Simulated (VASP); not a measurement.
Write the native input for VASP 6.6.1 that does the following.

| Property | Result |
| --- | --- |
| Task | single point |
| Functional | PBE |
| Potentials or basis | VASP PAW PBE potentials, release 64 (Ca_sv, O) |
| Cutoff | 520 eV |
| k mesh | 9 × 9 × 9 |
| Occupations | fermi-dirac, width 0.1 eV |
| Spin | no spin polarisation |
| Dipole correction | no |
| k mesh for the DOS | 14 × 14 × 14 |
| Occupations for the DOS | tetrahedron |
| Further INCAR settings | ALGO = Normal; EDIFF = 1e-06 |

CaO:

```xyz
2
Lattice="0.0000 2.4746 2.4746 2.4746 0.0000 2.4746 2.4746 2.4746 0.0000" Properties=species:S:1:pos:R:3 pbc="T T T"
Ca    0.0000    0.0000    0.0000
O     2.4746    2.4746    2.4746
```

These files were run (other wordings do the same):

POSCAR

```
CaO
1.0
    0.0000000000      2.4745630000      2.4745630000
    2.4745630000      0.0000000000      2.4745630000
    2.4745630000      2.4745630000      0.0000000000
Ca O
1 1
Direct
    0.0000000000      0.0000000000      0.0000000000
    0.5000000000      0.5000000000      0.5000000000
```

INCAR.step1

```
SYSTEM = CaO
PREC     = Accurate       ! precision mode
ENCUT    = 520            ! plane-wave cutoff, eV
EDIFF    = 1E-6           ! SCF threshold, eV
ISMEAR   = -1             ! smearing method
SIGMA    = 0.1            ! smearing width, eV
LREAL    = .FALSE.        ! projectors in reciprocal space
LASPH    = .TRUE.         ! aspherical terms in the spheres
NELM     = 120            ! most SCF steps
ALGO     = Normal         ! electronic algorithm
ISIF     = 2              ! what is computed and relaxed
LWAVE    = .FALSE.        ! write WAVECAR
LCHARG   = .TRUE.         ! write CHGCAR
GGA      = PE             ! functional
NBANDS   = 15             ! bands
GGA_COMPAT= .FALSE.      
NEDOS    = 2001           ! points of the DOS
LORBIT   = 11             ! projections on sites
```

KPOINTS.step1

```
regular mesh
0
G
  9 9 9
  0 0 0
```

INCAR.step2

```
SYSTEM = CaO
PREC     = Accurate       ! precision mode
ENCUT    = 520            ! plane-wave cutoff, eV
EDIFF    = 1E-6           ! SCF threshold, eV
ISMEAR   = -5             ! smearing method
SIGMA    = 0.1            ! smearing width, eV
LREAL    = .FALSE.        ! projectors in reciprocal space
LASPH    = .TRUE.         ! aspherical terms in the spheres
NELM     = 120            ! most SCF steps
ALGO     = Normal         ! electronic algorithm
ISIF     = 2              ! what is computed and relaxed
LWAVE    = .FALSE.        ! write WAVECAR
LCHARG   = .FALSE.        ! write CHGCAR
GGA      = PE             ! functional
LORBIT   = 11             ! projections on sites
NEDOS    = 2001           ! points of the DOS
ICHARG   = 11             ! starting density
GGA_COMPAT= .FALSE.
```

KPOINTS.step2

```
regular mesh
0
G
  14 14 14
  0 0 0
```

Potentials or basis: VASP PAW PBE potentials, release 64 (Ca_sv, O).

Run with:

```sh
$ cat potpaw_PBE.64/Ca_sv/POTCAR potpaw_PBE.64/O/POTCAR > POTCAR
$ cp INCAR.step1 INCAR
$ cp KPOINTS.step1 KPOINTS
$ mpirun -np 1 vasp_std > vasp.out
$ cp INCAR.step2 INCAR
$ cp KPOINTS.step2 KPOINTS
$ mpirun -np 1 vasp_std > vasp.out
```

Results of the run:

The valence electrons inside the program's atomic spheres are Ca 8.16; O 4.96.

Wall time 37 s on 1 thread of Intel(R) Xeon(R) Processor (Emerald Rapids), with other jobs on the host, peak memory 0.18 GiB.
